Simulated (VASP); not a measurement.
# Sn (I4_1/amd) in VASP: a series of runs

Sn is run at these levels: PBEsol; tasks: relaxation of shape and atoms at fixed volume, relaxation of cell and atoms.

Program: VASP 6.6.1. These are calculated values, not measurements. Logs are shortened: lines on timing, memory, paths and dates and some standing lists are left out, and cuts for length are marked.

### 1 The cell of the first run

Symmetry: I4_1/amd, No. 141, tetragonal system. Conventional cell: a = 5.761 Å, b = 5.761 Å, c = 3.142 Å, α = 90.00°, β = 90.00°, γ = 90.00°. Within 3.9 Å of Sn (site symmetry -4m2) lie 10 Sn at 2.99 to 3.72 Å.

### 2 Relaxation of shape and atoms at fixed volume, PBEsol (26.07 Å³/atom)

INCAR reads:

```
SYSTEM = Sn
ALGO = Fast
EDIFF = 1E-7
EDIFFG = -0.01
ENCUT = 600
GGA = PS
IBRION = 2
ISIF = 4
ISMEAR = 0
LASPH = .TRUE.
LCHARG = .FALSE.
LREAL = .FALSE.
LWAVE = .FALSE.
NELM = 80
NSW = 50
PREC = Accurate
SIGMA = 0.1
```

KPOINTS reads:

```
k-points
0
G
  14 14 14
  0 0 0
```

POSCAR reads:

```
Sn
1.0
   -2.8805050907      2.8805050907      1.5709543935
    2.8805050907     -2.8805050907      1.5709543935
    2.8805050907      2.8805050907     -1.5709543935
Sn
2
Direct
    0.7500000000      0.2500000000      0.5000000000
    0.0000000000      0.0000000000      0.0000000000
```

Potentials or basis: VASP PAW PBE potentials, release 64 (Sn_d).

The run is started by

```console
$ cat potpaw_PBE.64/Sn_d/POTCAR > POTCAR
$ mpirun -np 1 vasp_std > vasp.out
```

OUTCAR:

```text
SYSTEM = Sn
   EDIFF = 1E-7
   EDIFFG = -0.01
   ENCUT = 600
   GGA = PS
   IBRION = 2
   ISIF = 4
   ISMEAR = 0
   LASPH = .TRUE.
   LREAL = .FALSE.
   NELM = 80
   NSW = 50
   PREC = Accurate

 ion  position               nearest neighbor table
   1  0.750  0.250  0.500-   2 2.99   2 2.99   2 2.99   2 2.99   2 3.72   2 3.72   2 3.72   2 3.72

   2  0.000  0.000  0.000-   1 2.99   1 2.99   1 2.99   1 2.99   1 3.72   1 3.72   1 3.72   1 3.72

  LATTYP: Found a body centered tetragonal cell.
 ALAT       =     5.7610101814
 C/A-ratio  =     0.5453746284

  Lattice vectors:

 A1 = (  -2.8805050907,   2.8805050907,   1.5709543935)
 A2 = (   2.8805050907,  -2.8805050907,   1.5709543935)
 A3 = (   2.8805050907,   2.8805050907,  -1.5709543935)

Analysis of symmetry for initial positions (statically):
=====================================================================
 Subroutine PRICEL returns:
 Original cell was already a primitive cell.

 Routine SETGRP: Setting up the symmetry group for a
 body centered tetragonal supercell.

 Subroutine GETGRP returns: Found 16 space group operations
 (whereof  8 operations were pure point group operations)
 out of a pool of 16 trial point group operations.

The static configuration has the point symmetry D_2d.
 The point group associated with its full space group is D_4h.

Analysis of symmetry for dynamics (positions and initial velocities):
=====================================================================
 Subroutine PRICEL returns:
 Original cell was already a primitive cell.

 Routine SETGRP: Setting up the symmetry group for a
 body centered tetragonal supercell.

 Subroutine GETGRP returns: Found 16 space group operations
 (whereof  8 operations were pure point group operations)
 out of a pool of 16 trial point group operations.

The dynamic configuration has the point symmetry D_2d.
 The point group associated with its full space group is D_4h.

 Subroutine INISYM returns: Found 16 space group operations
 (whereof  8 operations are pure point group operations),
 and found     1 'primitive' translations

----------------------------------------------------------------------------------------

                                     Primitive cell

  volume of cell :      52.1388

  direct lattice vectors                    reciprocal lattice vectors
    -2.880505091  2.880505091  1.570954394     0.000000000  0.173580669  0.318277858
     2.880505091 -2.880505091  1.570954394     0.173580669  0.000000000  0.318277858
     2.880505091  2.880505091 -1.570954394     0.173580669  0.173580669  0.000000000

  length of vectors
     4.366064230  4.366064230  4.366064230     0.362534197  0.362534197  0.245480136

  position of ions in fractional coordinates (direct lattice)
     0.750000000  0.250000000  0.500000000
     0.000000000  0.000000000  0.000000000

  ion indices of the primitive-cell ions
   primitive index   ion index
                 1           1
                 2           2

----------------------------------------------------------------------------------------

 KPOINTS: k-points

Automatic generation of k-mesh.
 Grid dimensions read from file:
 generate k-points for:   14   14   14

 Generating k-lattice:

  Cartesian coordinates                     Fractional coordinates (reciprocal lattice)
     0.000000000  0.012398619  0.022734133     0.071428571  0.000000000  0.000000000
     0.012398619  0.000000000  0.022734133     0.000000000  0.071428571  0.000000000
     0.012398619  0.012398619  0.000000000     0.000000000  0.000000000  0.071428571

  Length of vectors
     0.025895300  0.025895300  0.017534295

  Shift w.r.t. Gamma in fractional coordinates (k-lattice)
     0.000000000  0.000000000  0.000000000

 Subroutine IBZKPT returns following result:
 ===========================================

 Found    244 irreducible k-points:

 Following reciprocal coordinates:
            Coordinates               Weight
  0.000000  0.000000  0.000000      1.000000
  0.071429 -0.000000  0.000000      8.000000
  0.142857 -0.000000  0.000000      8.000000
  0.214286 -0.000000  0.000000      8.000000
  0.285714 -0.000000  0.000000      8.000000
  0.357143  0.000000  0.000000      8.000000
[... 16 lines left out ...]
  0.214286  0.142857  0.000000     16.000000
  0.285714  0.142857  0.000000     16.000000
 [... further k-points ...]
   k-points           NKPTS =    244   k-points in BZ     NKDIM =    244   number of bands    NBANDS=     18
   number of dos      NEDOS =    301   number of ions     NIONS =      2
   total plane-waves  NPLWV =  46656
   dimension x,y,z NGX =    36 NGY =   36 NGZ =   36
   dimension x,y,z NGXF=    72 NGYF=   72 NGZF=   72
   ions per type =               2
   NGX,Y,Z   is equivalent  to a cutoff of  13.71, 13.71, 13.71 a.u.
   NGXF,Y,Z  is equivalent  to a cutoff of  27.42, 27.42, 27.42 a.u.
 SYSTEM =  Sn
   PREC   = accura    normal or accurate (medium, high low for compatibility)
   ISTART =      0    job   : 0-new  1-cont  2-samecut
   ICHARG =      2    charge: 1-file 2-atom 10-const
   ISPIN  =      1    spin polarized calculation?
   LNONCOLLINEAR =      F non collinear calculations
   LSORBIT =      F    spin-orbit coupling
   LASPH  =      T    aspherical Exc in radial PAW
   ENCUT  =  600.0 eV  44.10 Ry    6.64 a.u.   8.72  8.72  8.72*2*pi/ulx,y,z
   NELM   =     80;   NELMIN=  2; NELMDL= -5     # of ELM steps
   EDIFF  = 0.1E-06   stopping-criterion for ELM
   LREAL  =      F    real-space projection
   EDIFFG = -.1E-01   stopping-criterion for IOM
   NSW    =     50    number of steps for IOM
   IBRION =      2    ionic relax: 0-MD 1-quasi-New 2-CG
   NFREE  =      1    steps in history (QN), initial steepest desc. (CG)
   ISIF   =      4    stress and relaxation
   ISYM   =      2    0-nonsym 1-usesym 2-fastsym
   POTIM  = 0.5000    time-step for ionic-motion
   TEBEG  =    0.0;   TEEND  =   0.0 temperature during run
   PSTRESS=    0.0 pullay stress
   NELECT =      28.0000    total number of electrons
   NUPDOWN=      -1.0000    fix difference up-down
   EMIN   =  10.00;   EMAX   =-10.00  energy-range for DOS
   EFERMI =   0.00;   METHOD = LEGACY
   ISMEAR =     0;   SIGMA  =   0.10  broadening in eV -4-tet -1-fermi 0-gaus
   EFERMI_NEDOS =   21; number of points for ismear=-14 and -15
   IALGO  =     68    algorithm
   IMIX   =      4    mixing-type and parameters
     AMIX     =   0.40;   BMIX     =  1.00
     AMIX_MAG =   1.60;   BMIX_MAG =  1.00
  volume/ion in A,a.u.               =      26.07       175.92
  Fermi-wavevector in a.u.,A,eV,Ry     =   1.330681  2.514622 24.091991  1.770711
  Thomas-Fermi vector in A             =   2.459749
   LORBIT       =      0    0 simple, 1 ext, 2 COOP (PROOUT), +10 PAW based schemes
   GGA     = PS    functional components
   LHFCALC =     F    Hartree Fock is set to
   AEXX    =    0.0000 exact exchange contribution
   IVDW    =     0    specifies the selected vdW correction
   LEPSILON=     F    determine dielectric tensor
   LRPA    =     F    only Hartree local field effects (RPA)
 conjugate gradient relaxation of ions
 non-spin polarized calculation
 RMM-DIIS sequential band-by-band and
 Gauss-broadening in eV      SIGMA  =   0.10
  energy-cutoff  :      600.00
  volume of cell :       52.14
 maximum number of plane-waves:      1767
   NGX = 17   NGY = 17   NGZ = 17

 number of electron      28.0000013 magnetization

 Free energy of the ion-electron system (eV)
  ---------------------------------------------------
  ext. energy  EPLUGINS =         0.00000000
  ---------------------------------------------------
  free energy    TOTEN  =        -8.50960888 eV

  energy without entropy =       -8.50422943  energy(sigma->0) =       -8.50691915

 E-fermi :   8.3043     XC(G=0): -10.6419

 val. band max:        8.2951846116   @ k =   0.2143   0.0714   0.0714
 cond. band min:       8.3068902377   @ k =   0.2857   0.1429   0.0000
 fundamental gap:      0.0117056261
 Fermi energy:         8.3043055644

 k-point     1 :       0.0000    0.0000    0.0000
  band No.  band energies     occupation
      1     -13.2976      2.00000
      2     -13.1953      2.00000
      3     -13.1577      2.00000
      4     -13.1356      2.00000
      5     -12.9659      2.00000
      6     -12.9659      2.00000
[... 10 lines left out ...]
     17      14.7494      0.00000
     18      15.4271      0.00000

 k-point     2 :       0.0714   -0.0000    0.0000
  band No.  band energies     occupation
      1     -13.2940      2.00000
      2     -13.1838      2.00000
      3     -13.1533      2.00000
      4     -13.1219      2.00000
      5     -12.9749      2.00000
      6     -12.9738      2.00000
[... 10 lines left out ...]
     17      14.6014      0.00000
     18      14.7350      0.00000

 k-point     3 :       0.1429   -0.0000    0.0000
  band No.  band energies     occupation
      1     -13.2830      2.00000
      2     -13.1529      2.00000
      3     -13.1411      2.00000
      4     -13.0877      2.00000
      5     -12.9950      2.00000
      6     -12.9843      2.00000
[... 10 lines left out ...]
     17      12.9226      0.00000
     18      13.9087      0.00000

 k-point     4 :       0.2143   -0.0000    0.0000
  band No.  band energies     occupation
      1     -13.2662      2.00000
      2     -13.1236      2.00000
      3     -13.1153      2.00000
      4     -13.0576      2.00000
      5     -13.0194      2.00000
      6     -12.9798      2.00000
[... 375 lines left out ...]
      4     -13.0394      2.00000
      5     -13.0199      2.00000
      6     -13.0078      2.00000
[... 10 lines left out ...]
     17      12.5258      0.00000
     18      12.7584      0.00000

 k-point    23 :       0.2143    0.1429    0.0000
  band No.  band energies     occupation
      1     -13.2453      2.00000
      2     -13.1021      2.00000
      3     -13.0945      2.00000
      4     -13.0443      2.00000
      5     -13.0380      2.00000
      6     -13.0199      2.00000
[... 10 lines left out ...]
     17      11.7840      0.00000
     18      12.2195      0.00000

 k-point    24 :       0.2857    0.1429    0.0000
  band No.  band energies     occupation
      1     -13.2335      2.00000
      2     -13.1146      2.00000
      3     -13.0815      2.00000
      4     -13.0707      2.00000
      5     -13.0318      2.00000
      6     -13.0278      2.00000
[... 10 lines left out ...]
     17      11.2203      0.00000
     18      12.4929      0.00000

 [... further k-points ...]
[... 5 lines left out ...]
  --------------------------------------------------------------------------------------
  -------------------------------------------------------------------------------------
  Total        0.6331701      0.6331701      0.6246204      0.0000000      0.0000000      0.0000000
  in kB       19.4567430     19.4567430     19.1940181      0.0000000      0.0000000      0.0000000
  external PRESSURE =      19.3691681 kB  Pullay stress =       0.0000000 kB

 VOLUME and BASIS-vectors are now :
 -----------------------------------------------------------------------------
  energy-cutoff  :      600.00
  volume of cell :       52.14
      direct lattice vectors                 reciprocal lattice vectors
    -2.880505091  2.880505091  1.570954394     0.000000000  0.173580669  0.318277858
     2.880505091 -2.880505091  1.570954394     0.173580669  0.000000000  0.318277858
     2.880505091  2.880505091 -1.570954394     0.173580669  0.173580669  0.000000000

 POSITION                                       TOTAL-FORCE (eV/Angst)
 -----------------------------------------------------------------------------------
      0.00000      2.88051      0.78548        -0.000000      0.000000     -0.000000
      0.00000      0.00000      0.00000         0.000000     -0.000000      0.000000
 -----------------------------------------------------------------------------------
    total drift:                               -0.000000      0.000000     -0.000000

  FREE ENERGIE OF THE ION-ELECTRON SYSTEM (eV)
  ---------------------------------------------------
  free  energy   TOTEN  =        -8.5096088826 eV

  energy  without entropy=       -8.5042294267  energy(sigma->0) =       -8.50691915

 reached required accuracy - stopping structural energy minimisation
```

Run time: 5.3 min. Hardware: 1 thread of Intel Xeon Platinum 8259CL at 2.50GHz (Skylake/Cascade Lake), shared host; peak memory 0.37 GiB.

What came out:

* Free energy: -8.5096 eV
* Pressure after relaxing: 1.9 GPa
* Band gap on the k mesh: zero (bands 14 and 15 overlap by 4.27 eV)

Final structure:
```
Sn
1.0
    -2.88051    2.88051    1.57095
     2.88051   -2.88051    1.57095
     2.88051    2.88051   -1.57095
Sn
2
Cartesian
  0.0000 2.8805 0.7855
  0.0000 0.0000 0.0000
```

Caveat: the PAW data sets were made with another functional, which shifts forces and pressure a little; spin-orbit coupling is left out, which moves the levels of the heavy elements.

### 3 Relaxation of cell and atoms, PBEsol

This run uses another cell than the first one, of 27.65 Å³/atom.

INCAR reads:

```
ALGO = Fast
EDIFF = 1E-6
EDIFFG = -0.005
ENCUT = 600
GGA = PS
IBRION = 2
ISIF = 3
ISMEAR = 0
LASPH = T
LCHARG = F
LREAL = F
LWAVE = F
NELM = 60
NSW = 100
PREC = Accurate
SIGMA = 0.1
```

KPOINTS reads:

```
k-points
0
Gamma
  14 14 14
```

POSCAR reads:

```
Sn
1.0
   -2.9401404553      2.9401404553      1.5993019889
    2.9401404553     -2.9401404553      1.5993019889
    2.9401404553      2.9401404553     -1.5993019889
Sn
2
Direct
    0.7500000000      0.2500000000      0.5000000000
    0.0000000000      0.0000000000      0.0000000000
```

Potentials or basis: VASP PAW PBE potentials, release 64 (Sn_d).

The run is started by

```console
$ cat potpaw_PBE.64/Sn_d/POTCAR > POTCAR
$ mpirun -np 1 vasp_std > vasp.out
```

It took 22 min on 1 thread of Intel Xeon Platinum 8259CL at 2.50GHz (Skylake/Cascade Lake), shared host; peak memory 0.4 GiB.

Results (log left out):

| Quantity | Value |
| --- | --- |
| Free energy | -8.5189 eV |
| Relaxed volume | 26.87 Å³/atom |
| Relaxed cell | a = 4.409 Å, b = 4.409 Å, c = 4.409 Å, α = 97.45°, β = 97.45°, γ = 137.77° |
| Space group after relaxing (to 0.1 Å) | I4_1/amd (No. 141) |
| Energy gained by relaxing | 3.7 meV/atom |
| Ionic steps | 7 |
| Pressure after relaxing | 0.0 GPa |
| Band gap on the k mesh | zero (bands 14 and 15 overlap by 4.10 eV) |

Step by step:
```tsv
step	energy change (eV)	largest force (eV/Å)	pressure (GPa)	volume (Å³)
1	0.0000	0.0000	-1.44	55.30
2	-0.0069	0.0000	0.43	53.34
3	-0.0074	0.0000	0.01	53.73
4	-0.0074	0.0000	-0.07	53.76
5	-0.0075	0.0000	0.00	53.76
6	-0.0075	0.0000	0.03	53.74
7	-0.0075	0.0000	-0.01	53.75
```

Final structure:
```
Sn
1.0
    -2.90859    2.90859    1.58826
     2.90859   -2.90859    1.58826
     2.90859    2.90859   -1.58826
Sn
2
Direct
  0.75000 0.25000 0.50000
  0.00000 0.00000 0.00000
```

Levels at points of the mesh, in eV from the Fermi level:
```
           k point  band 11  band 12  band 13  band 14  band 15  band 16  band 17  band 18
(0.00, 0.00, 0.00)   -11.21    -3.59    -1.98    -1.98     2.96     6.30     6.30     6.88
(0.50, 0.00, 0.00)    -6.96    -5.44    -2.31    -1.70    -1.16     2.23     2.88     4.75
(0.50, 0.50, 0.00)    -8.94    -8.94     0.62     0.62     1.61     1.61     6.02     6.02
(0.50, 0.50, 0.50)    -7.56    -7.56    -4.86    -4.86     5.03     5.03     9.52     9.52
```

Caveat: the PAW data sets were made with another functional, which shifts forces and pressure a little; spin-orbit coupling is left out, which moves the levels of the heavy elements.
